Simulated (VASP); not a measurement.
# W3S in VASP: further runs, part 2 of 2

VASP 6.6.1.

## Step 3: Single point, PBE

File INCAR:

```
PREC = Accurate
ENCUT = 400
EDIFF = 1E-6
ISMEAR = 0
SIGMA = 0.1
LREAL = False
LASPH = True
NELM = 120
ALGO = Normal
ISIF = 2
LWAVE = False
LCHARG = False
LDIPOL = True
IDIPOL = 3
DIPOL = 0.5 0.5 0.356
GGA = PE
NBANDS = 32
GGA_COMPAT = False
NELMDL = -8
```

File KPOINTS:

```
regular mesh
0
Gamma
  14 14 1
```

File POSCAR:

```
W3S
1.0
    2.8547213223      0.0000000000      0.0000000000
    0.0000000000      2.8547213223      0.0000000000
    0.0000000000      0.0000000000     19.4446428902
W S
3 1
Direct
    0.5000000000      0.5000000000      0.2057121863
    0.0000000000      0.0000000000      0.3071173012
    0.5000000000      0.5000000000      0.4085774645
    0.8333333333      0.8333333333      0.5009120351
```

Potentials or basis: VASP PAW PBE potentials, release 64 (W_sv, S).

The run is started by

```console
$ cat potpaw_PBE.64/W_sv/POTCAR potpaw_PBE.64/S/POTCAR > POTCAR
$ mpirun -np 1 vasp_std > vasp.out
```

OUTCAR:

```text
PREC = Accurate
   ENCUT = 400
   EDIFF = 1E-6
   ISMEAR = 0
   LREAL = False
   LASPH = True
   NELM = 120
   ISIF = 2
   GGA = PE
   NELMDL = -8

 ion  position               nearest neighbor table
   1  0.500  0.500  0.206-   2 2.82   2 2.82   2 2.82   2 2.82
   2  0.000  0.000  0.307-   1 2.82   1 2.82   1 2.82   1 2.82   3 2.82   3 2.82   3 2.82   3 2.82

   3  0.500  0.500  0.409-   4 2.24   4 2.78   4 2.78   2 2.82   2 2.82   2 2.82   2 2.82
   4  0.833  0.833  0.501-   3 2.24   3 2.78   3 2.78

  LATTYP: Found a simple tetragonal cell.
 ALAT       =     2.8547213223
 C/A-ratio  =     6.8113979247

  Lattice vectors:

 A1 = (   2.8547213223,   0.0000000000,   0.0000000000)
 A2 = (   0.0000000000,   2.8547213223,   0.0000000000)
 A3 = (   0.0000000000,   0.0000000000,  19.4446428902)

Analysis of symmetry for initial positions (statically):
=====================================================================
 Subroutine PRICEL returns:
 Original cell was already a primitive cell.

 Routine SETGRP: Setting up the symmetry group for a
 simple tetragonal supercell.

 Subroutine GETGRP returns: Found  2 space group operations
 (whereof  2 operations were pure point group operations)
 out of a pool of 16 trial point group operations.

The static configuration has the point symmetry C_1h.

Analysis of symmetry for dynamics (positions and initial velocities):
=====================================================================
 Subroutine PRICEL returns:
 Original cell was already a primitive cell.

 Routine SETGRP: Setting up the symmetry group for a
 simple tetragonal supercell.

 Subroutine GETGRP returns: Found  2 space group operations
 (whereof  2 operations were pure point group operations)
 out of a pool of 16 trial point group operations.

The dynamic configuration has the point symmetry C_1h.

 Subroutine INISYM returns: Found  2 space group operations
 (whereof  2 operations are pure point group operations),
 and found     1 'primitive' translations

----------------------------------------------------------------------------------------

                                     Primitive cell

  volume of cell :     158.4628

  direct lattice vectors                    reciprocal lattice vectors
     2.854721322  0.000000000  0.000000000     0.350296890  0.000000000  0.000000000
     0.000000000  2.854721322  0.000000000     0.000000000  0.350296890  0.000000000
     0.000000000  0.000000000 19.444642890     0.000000000  0.000000000  0.051428047

  length of vectors
     2.854721322  2.854721322 19.444642890     0.350296890  0.350296890  0.051428047

  position of ions in fractional coordinates (direct lattice)
     0.500000000  0.500000000  0.205712186
     0.000000000  0.000000000  0.307117301
     0.500000000  0.500000000  0.408577464
     0.833333333  0.833333333  0.500912035

  ion indices of the primitive-cell ions
   primitive index   ion index
                 1           1
                 2           2
                 3           3
                 4           4

----------------------------------------------------------------------------------------

 KPOINTS: regular mesh

[... 28 lines left out ...]
  0.285714  0.000000  0.000000      4.000000
  0.357143  0.000000  0.000000      4.000000
[... 16 lines left out ...]
 -0.142857  0.142857  0.000000      2.000000
  0.214286  0.142857  0.000000      4.000000
 [... further k-points ...]
   k-points           NKPTS =     57   k-points in BZ     NKDIM =     57   number of bands    NBANDS=     32
   number of dos      NEDOS =    301   number of ions     NIONS =      4
   total plane-waves  NPLWV =  51200
   dimension x,y,z NGX =    20 NGY =   20 NGZ =  128
   dimension x,y,z NGXF=    40 NGYF=   40 NGZF=  256
   ions per type =               3   1
   NGX,Y,Z   is equivalent  to a cutoff of  11.65, 11.65, 10.94 a.u.
   NGXF,Y,Z  is equivalent  to a cutoff of  23.29, 23.29, 21.89 a.u.
 SYSTEM =  unknown system
   PREC   = accura    normal or accurate (medium, high low for compatibility)
   ISTART =      0    job   : 0-new  1-cont  2-samecut
   ICHARG =      2    charge: 1-file 2-atom 10-const
   ISPIN  =      1    spin polarized calculation?
   LNONCOLLINEAR =      F non collinear calculations
   LSORBIT =      F    spin-orbit coupling
   LASPH  =      T    aspherical Exc in radial PAW
   ENCUT  =  400.0 eV  29.40 Ry    5.42 a.u.   4.66  4.66 31.71*2*pi/ulx,y,z
   NELM   =    120;   NELMIN=  2; NELMDL= -8     # of ELM steps
   EDIFF  = 0.1E-05   stopping-criterion for ELM
   LREAL  =      F    real-space projection
   EDIFFG = 0.1E-04   stopping-criterion for IOM
   NSW    =      0    number of steps for IOM
   IBRION =     -1    ionic relax: 0-MD 1-quasi-New 2-CG
   NFREE  =      0    steps in history (QN), initial steepest desc. (CG)
   ISIF   =      2    stress and relaxation
   ISYM   =      2    0-nonsym 1-usesym 2-fastsym
   POTIM  = 0.5000    time-step for ionic-motion
   TEBEG  =    0.0;   TEEND  =   0.0 temperature during run
   PSTRESS=    0.0 pullay stress
   NELECT =      48.0000    total number of electrons
   NUPDOWN=      -1.0000    fix difference up-down
   EMIN   =  10.00;   EMAX   =-10.00  energy-range for DOS
   EFERMI =   0.00;   METHOD = LEGACY
   ISMEAR =     0;   SIGMA  =   0.10  broadening in eV -4-tet -1-fermi 0-gaus
   EFERMI_NEDOS =   21; number of points for ismear=-14 and -15
   IALGO  =     38    algorithm
   IMIX   =      4    mixing-type and parameters
     AMIX     =   0.40;   BMIX     =  1.00
     AMIX_MAG =   1.60;   BMIX_MAG =  1.00
  volume/ion in A,a.u.               =      39.62       267.34
  Fermi-wavevector in a.u.,A,eV,Ry     =   1.099460  2.077678 16.446890  1.208812
  Thomas-Fermi vector in A             =   2.235855
   LORBIT       =      0    0 simple, 1 ext, 2 COOP (PROOUT), +10 PAW based schemes
   GGA     = PE    functional components
   LHFCALC =     F    Hartree Fock is set to
   AEXX    =    0.0000 exact exchange contribution
   IVDW    =     0    specifies the selected vdW correction
   LEPSILON=     F    determine dielectric tensor
   LRPA    =     F    only Hartree local field effects (RPA)
 non-spin polarized calculation
 Gauss-broadening in eV      SIGMA  =   0.10
  energy-cutoff  :      400.00
  volume of cell :      158.46
 maximum number of plane-waves:      2931
   NGX =  9   NGY =  9   NGZ = 63

 dipolmoment           0.000000      0.000000      0.251375 electrons x Angstroem

 number of electron      48.0000001 magnetization

 dipolmoment           0.000000      0.000000     -0.003167 electrons x Angstroem

 Free energy of the ion-electron system (eV)
  ---------------------------------------------------
  ext. energy  EPLUGINS =         0.00000000
  ---------------------------------------------------
  free energy    TOTEN  =       -39.80479248 eV

  energy without entropy =      -39.78529278  energy(sigma->0) =      -39.79504263

 E-fermi :   1.5225     XC(G=0):  -6.1672

 val. band max:        1.5078480359   @ k =   0.2857   0.0000   0.0000
 cond. band min:       1.5271824542   @ k =  -0.2143   0.2143   0.0000
 fundamental gap:      0.0193344183
 Fermi energy:         1.5225047033

 k-point     1 :       0.0000    0.0000    0.0000
  band No.  band energies     occupation
      1     -72.6559      2.00000
      2     -72.3634      2.00000
      3     -72.0676      2.00000
      4     -37.1372      2.00000
      5     -36.7904      2.00000
      6     -36.6053      2.00000
[... 829 lines left out ...]
     31       4.1114      0.00000
     32       5.7019      0.00000

 [... further k-points ...]

------------------------ aborting loop because EDIFF is reached ----------------------------------------

 vacuum level on the upper side and lower side of the slab       (xc-potential included)        -0.195        -0.141

  FORCE on cell =-STRESS in cart. coord.  units (eV):
  Direction    XX          YY          ZZ          XY          YZ          ZX
  --------------------------------------------------------------------------------------
  -------------------------------------------------------------------------------------
  Total       -0.8227278     -0.8227278     -0.3724422      2.4489636      1.7164732      1.7164721
  in kB       -8.3183913     -8.3183913     -3.7656681     24.7608473     17.3548234     17.3548127
  external PRESSURE =      -6.8008169 kB  Pullay stress =       0.0000000 kB

 VOLUME and BASIS-vectors are now :
 -----------------------------------------------------------------------------
  energy-cutoff  :      400.00
  volume of cell :      158.46
      direct lattice vectors                 reciprocal lattice vectors
     2.854721322  0.000000000  0.000000000     0.350296890  0.000000000  0.000000000
     0.000000000  2.854721322  0.000000000     0.000000000  0.350296890  0.000000000
     0.000000000  0.000000000 19.444642890     0.000000000  0.000000000  0.051428047

 POSITION                                       TOTAL-FORCE (eV/Angst)
 -----------------------------------------------------------------------------------
      1.42736      1.42736      4.00000        -0.048457     -0.048457     -0.094447
      0.00000      0.00000      5.97179        -0.259664     -0.259664      0.333769
      1.42736      1.42736      7.94464        -0.256195     -0.256195     -0.216324
      2.37893      2.37893      9.74006         0.564316      0.564316     -0.022997
 -----------------------------------------------------------------------------------
    total drift:                               -0.000073     -0.000073     -0.000836

  FREE ENERGIE OF THE ION-ELECTRON SYSTEM (eV)
  ---------------------------------------------------
  free  energy   TOTEN  =       -39.8047924785 eV

  energy  without entropy=      -39.7852927774  energy(sigma->0) =      -39.79504263

 vacuum level on the upper side and lower side of the slab         5.910         5.954
```

OSZICAR:

```text
N       E                     dE             d eps       ncg     rms          rms(c)
DAV:   1     0.450366871945E+03    0.45037E+03   -0.26517E+04  4496   0.118E+03
DAV:   2    -0.221585790747E+02   -0.47253E+03   -0.45802E+03  4224   0.389E+02
DAV:   3    -0.420253324525E+02   -0.19867E+02   -0.18928E+02  4632   0.802E+01
[... 21 lines left out ...]
DAV:  25    -0.398047693111E+02   -0.20913E-04   -0.10097E-06  3000   0.519E-03    0.301E-03
DAV:  26    -0.398047824202E+02   -0.13109E-04   -0.36470E-07  2864   0.266E-03    0.262E-03
DAV:  27    -0.398047884771E+02   -0.60569E-05   -0.22024E-07  2704   0.230E-03    0.110E-03
DAV:  28    -0.398047919567E+02   -0.34796E-05   -0.20631E-07  2760   0.223E-03    0.102E-03
DAV:  29    -0.398047924785E+02   -0.52175E-06   -0.58498E-08  2432   0.107E-03
   1 F= -.39804792E+02 E0= -.39795043E+02  d E =-.194997E-01
```

Run time: 4.1 min. Hardware: 1 thread of Intel Xeon Platinum 8124M at 3.00GHz (Skylake/Cascade Lake), shared host; peak memory 0.31 GiB.

What came out:

```
Free energy            : -39.8048 eV
Largest force          : 0.798 eV/Å
Band gap on the k mesh : zero (bands 24 and 25 overlap by 1.08 eV)
```

Forces in eV/Å, atoms in the order of the input:
```
W   -0.048 -0.048 -0.094
W   -0.260 -0.260  0.334
W   -0.256 -0.256 -0.216
S    0.564  0.564 -0.023
```

Levels at points of the mesh, in eV from the Fermi level:
```csv
k point,band 21,band 22,band 23,band 24,band 25,band 26,band 27,band 28
"(0.00, 0.00, 0.00)",-1.22,-0.62,-0.42,0.06,0.49,0.96,1.52,1.74
"(0.50, 0.00, 0.00)",-1.34,-1.15,-0.69,-0.50,0.23,0.52,1.28,2.03
"(0.50, 0.50, 0.00)",-2.06,-1.22,-0.38,0.51,2.22,2.39,3.07,3.66
```

Caveat: spin-orbit coupling is left out, which moves the levels of the heavy elements.

## Step 4: Relaxation of the atoms, PBE

File INCAR:

```
SYSTEM = W3S
PREC = Accurate
ENCUT = 520
EDIFF = 1E-6
ISMEAR = 0
SIGMA = 0.1
LREAL = .False.
LASPH = .True.
NELM = 100
ALGO = Normal
ISIF = 2
LWAVE = .False.
LCHARG = .False.
LDIPOL = .True.
IDIPOL = 3
DIPOL = 0.5 0.5 0.360
GGA = PE
IBRION = 2
NSW = 36
EDIFFG = -0.025
```

File KPOINTS:

```
Automatic mesh
0
Gamma
  9 9 1
  0 0 0
```

File POSCAR:

```
W3S
1.0
    2.8547213223      0.0000000000      0.0000000000
    0.0000000000      2.8547213223      0.0000000000
    0.0000000000      0.0000000000     19.4446428902
W S
3 1
Selective dynamics
Direct
    0.5000000000      0.5000000000      0.2057121863  F F F
    0.0000000000      0.0000000000      0.3071173012  F F F
    0.5000000000      0.5000000000      0.4085774645  F F F
    0.6666666667      0.6666666667      0.5176930474  F F T
```

The run is started by

```console
$ cat potpaw_PBE.64/W_sv/POTCAR potpaw_PBE.64/S/POTCAR > POTCAR
$ mpirun -np 1 vasp_std > vasp.out
```

Wall time 3.1 min (1 thread of Intel Xeon Platinum 8488C (Sapphire Rapids), shared host); peak memory 0.34 GiB.

Results (log left out):

```yaml
Free_energy: -39.5431 eV
Energy_gained_by_relaxing: 0.1 meV/atom
Ionic_steps: 3
Band_gap_on_the_k_mesh: zero (bands 24 and 25 overlap by 1.53 eV)
```

Step by step:
| step | energy change (eV) | largest force on free atoms (eV/Å) | pressure (GPa) |
| --- | --- | --- | --- |
| 1 | 0.0000 | 0.1146 | -1.79 |
| 2 | -0.0004 | 0.0366 | -1.69 |
| 3 | -0.0005 | 0.0040 | -1.65 |

Final structure:
```
CELL_PARAMETERS angstrom
2.85472 0.00000 0.00000
0.00000 2.85472 0.00000
0.00000 0.00000 19.44464
ATOMIC_POSITIONS crystal
W 0.50000 0.50000 0.20571
W 0.00000 0.00000 0.30712
W 0.50000 0.50000 0.40858
S 0.66667 0.66667 0.51729
```

Levels at points of the mesh, in eV from the Fermi level:
| k point | band 21 | band 22 | band 23 | band 24 | band 25 | band 26 | band 27 | band 28 |
| --- | --- | --- | --- | --- | --- | --- | --- | --- |
| (0.00, 0.00, 0.00) | -0.92 | -0.48 | -0.41 | 0.16 | 0.51 | 1.39 | 1.67 | 1.83 |

Caveat: spin-orbit coupling is left out, which moves the levels of the heavy elements.

## Step 5: The runs side by side

| task | cell | k mesh | cutoff (eV) | atoms held fixed (from 0) | mended | gap on the mesh (eV) |
| --- | --- | --- | --- | --- | --- | --- |
| relaxation of the atoms | atoms relaxed, atomic positions A | 9 × 9 × 1 | 520 | [0, 1, 2, 3] | - | none |
| single point | as given, atomic positions B | 14 × 14 × 1 | 400 | - | yes | none |
| relaxation of the atoms | atoms relaxed, atomic positions C | 9 × 9 × 1 | 520 | [0, 1, 2, 3] | - | none |

Alike in all rows: level PBE; potentials or basis VASP PAW PBE potentials, release 64 (W_sv, S); no spin polarisation; smearing gaussian 0.1 eV.

Caveats: spin-orbit coupling is left out, which moves the levels of the heavy elements.

Absolute energies hang on the potentials; compare differences alone.
